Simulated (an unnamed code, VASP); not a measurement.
Sc5Te in VASP and in the unnamed code

```
Sc Te
1.0
     3.45298    0.00000    0.00000
    -1.72649    2.99037    0.00000
     0.00000    0.00000   16.37808
Sc Te
5 1
Cartesian
  1.7265 0.9968 13.9766
  0.0000 0.0000 11.0725
  1.7265 0.9968 8.1890
  0.0000 0.0000 5.3056
  1.7265 0.9968 2.4015
  0.0000 0.0000 0.0000
```

Change from the starting cell: species swapped into the Ca5Mg type (P-6m2, No. 187).

Alike in both runs: task single point; functional PBE; k mesh 6 × 6 × 1; occupations gaussian, width 0.1 eV; no spin polarisation.

```csv
,VASP,unnamed code
version,VASP 6.6.1,unnamed code
potentials or method,"VASP PAW PBE potentials, release 64 (Sc_sv, Te)","scalar-relativistic, plane waves, PAW"
plane-wave cutoff (eV),520,420
valence electrons in the cell,61,71
```

|  | VASP | unnamed code | unnamed code less VASP |
| --- | --- | --- | --- |
| gap on the k mesh at the Fermi level (eV) | none | none | - |
| pressure (GPa) | -5.4 | -5.4 | -0.03 |
| traceless stress, the component that is largest in VASP (GPa) | -5.55 | -5.57 | -0.021 |
| rms of the force components (eV/Å) | 0.026 | 0.025 | -0.0010 |

Atom by atom the forces differ by 0.003 eV/Å (rms over components). A gap of «none» marks a metal or a gap that the smearing closes. VASP's potentials hold 61 valence electrons a cell and the unnamed code's 71, so a difference there can come from the potentials and not from the codes.

The k mesh is coarse, so the values compare programs but aren't converged. Spin-orbit coupling is off throughout.

How long it took:

- unnamed code: 5.7 s of wall time on 1 thread of an Arm Neoverse V1, started by `dft run input.yaml --threads 1 --pin off --max-ram 2560MiB --backend cpu --events-out ev --progress --plain --runs-dir out`.

Each time is that of a single run on a shared host, so it is rough. A time includes anything else that the run computed. The unnamed code was a development build. These times show the scale of the cost.
